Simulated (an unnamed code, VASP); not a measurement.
**Ti2W3 in VASP and in the unnamed code**

The input INCAR:

```
PREC = Accurate
ENCUT = 550
EDIFF = 1E-7
ISMEAR = 0
SIGMA = 0.1
LREAL = False
LASPH = True
NELM = 300
ALGO = All
ISIF = 3
LWAVE = False
LCHARG = False
GGA = PE
IBRION = 2
NSW = 90
EDIFFG = -0.04
GGA_COMPAT = False
NELMIN = 4
ISEARCH = 1
KPAR = 4
```

Contents of KPOINTS:

```
regular mesh
0
Gamma
  6 6 1
```

File POSCAR:

```
Ti2W3
1.0
    2.7122000300      0.0000000000      0.0000000000
   -1.3561000200      2.3488341300      0.0000000000
    0.0000000000      0.0000000000     25.2776738100
Ti W
4 6
Direct
    0.3333333300      0.6666666700      0.1500000000
    0.3333333300      0.6666666700      0.3500000000
    0.6666666700      0.3333333300      0.8500000000
    0.6666666700      0.3333333300      0.6500000000
    0.3333333300      0.6666666700      0.7500000000
    0.3333333300      0.6666666700      0.9500000000
    0.3333333300      0.6666666700      0.5500000000
    0.6666666700      0.3333333300      0.0500000000
    0.6666666700      0.3333333300      0.2500000000
    0.6666666700      0.3333333300      0.4500000000
```

Input for the unnamed code:

```yaml
crystal:
  lattice:
    - [2.71220003, 0.0, 0.0]
    - [-1.35610002, 2.34883413, 0.0]
    - [0.0, 0.0, 25.27767381]
  atoms:
    - { symbol: Ti, position: [0.33333333, 0.66666667, 0.15] }
    - { symbol: Ti, position: [0.33333333, 0.66666667, 0.35] }
    - { symbol: Ti, position: [0.66666667, 0.33333333, 0.85] }
    - { symbol: Ti, position: [0.66666667, 0.33333333, 0.65] }
    - { symbol: W, position: [0.33333333, 0.66666667, 0.75] }
    - { symbol: W, position: [0.33333333, 0.66666667, 0.95] }
    - { symbol: W, position: [0.33333333, 0.66666667, 0.55] }
    - { symbol: W, position: [0.66666667, 0.33333333, 0.05] }
    - { symbol: W, position: [0.66666667, 0.33333333, 0.25] }
    - { symbol: W, position: [0.66666667, 0.33333333, 0.45] }
basis:
  ecutwfc: 420
kpoints:
  mp_grid: { grid: [6, 6, 1] }
hamiltonian:
  xc: pbe
scf:
  occupations: { method: gaussian, width: 0.1 }
  lower_state_search: "off"
output:
  forces: true
  stress: true
  eigenvalues: true
relax:
  adjacent_minimum: "off"
  f_tol: 0.04
  max_steps: 70
  cell: { stress_tol: 0.4 }
```

Alike in both runs: task relaxation of cell and atoms; functional PBE; k mesh 6 × 6 × 1; occupations gaussian, width 0.1 eV; no spin polarisation.

|  | VASP | unnamed code |
| --- | --- | --- |
| version | VASP 6.6.1 | unnamed code |
| potentials or method | VASP PAW PBE potentials, release 64 (Ti_sv, W_sv) | scalar-relativistic, plane waves, PAW |
| plane-wave cutoff (eV) | 550 | 420 |
| valence electrons in the cell | 132 | 132 |

```csv
,VASP,unnamed code,unnamed code less VASP
"gap on the k mesh at the Fermi level, each at its own relaxed structure (eV)",none,none,-
relaxed volume (Å³/atom),16.64,16.63,-0.011
relaxed length of the cell vector where the two differ most in proportion (Å),24.288,24.319,+0.0307
```

A gap of «none» marks a metal or a gap that the smearing closes.

The k mesh is coarse, so the values compare programs but aren't converged. Neither program's run includes spin-orbit coupling.

How long it took:

- unnamed code: 43 s of wall time on 1 thread of an Arm Neoverse V2, started by `dft run input.yaml --threads 1 --pin off --max-ram 2560MiB --backend cpu --events-out ev --progress --plain --runs-dir out`.

Each time is that of a single run on a shared host, so it is rough. The unnamed code's time covers its whole relaxation, of 7 steps. The unnamed code was a development build.
